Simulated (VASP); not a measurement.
Here is a VASP 6.6.1 calculation.

The input INCAR:

```
SYSTEM = Zn5O
PREC = Accurate ; ENCUT = 520
EDIFF = 1E-6 ; ISMEAR = 0
SIGMA = 0.1 ; LREAL = .FALSE.
LASPH = .TRUE. ; NELM = 60
ALGO = Normal ; ISIF = 2
LWAVE = .FALSE. ; LCHARG = .TRUE.
GGA = PE ; LELF = .TRUE.
LVHAR = .TRUE. ; NBANDS = 42
```

KPOINTS

```
Automatic mesh
0
G
  6 6 4
  0 0 0
```

File POSCAR:

```
Zn5O
1.0
    4.0528827300      0.0000000000      0.0000000000
   -2.0264413600      3.5098994000      0.0000000000
    0.0000000000      0.0000000000      6.2172345100
Zn O
5 1
Direct
    0.0000000000      0.0000000000      0.8998528300
    0.5000000000      0.0000000000      0.7314196300
    0.0000000000      0.5000000000      0.7314196300
    0.5000000000      0.5000000000      0.7314196300
    0.0000000000      0.0000000000      0.4164575500
    0.0000000000      0.0000000000      0.1396592500
```

Potentials or basis: VASP PAW PBE potentials, release 64 (Zn, O).

The run is started by

```sh
$ cat potpaw_PBE.64/Zn/POTCAR potpaw_PBE.64/O/POTCAR > POTCAR
$ mpirun -np 1 vasp_std > vasp.out
```

Problem. What does it give for the largest force?

Solution. 13.075 eV/Å.

Problem. Predict the band gap on the k mesh.

Solution. Zero (bands 33 and 34 overlap by 1.00 eV).

Problem. Predict the pressure.

Solution. 71.7 GPa.

Forces in eV/Å, atoms in the order of the input:
```
Zn   0.000  0.000 -9.202
Zn   0.000  0.000 -1.984
Zn   0.000  0.000 -1.984
Zn   0.000  0.000 -1.984
Zn   0.000  0.000  2.079
O    0.000  0.000 13.075
```

Caveat: the stress differs along the axes, from 60 to 78 GPa; forces of over 1 eV/Å act on the atoms, so gaps and moduli don't describe the material at rest.

The PBE single point behind this (6 atoms in its input) took 45 s of wall time on one MPI rank of Intel Xeon 6975P-C (Granite Rapids). The host was shared with other jobs, which can slow a run.
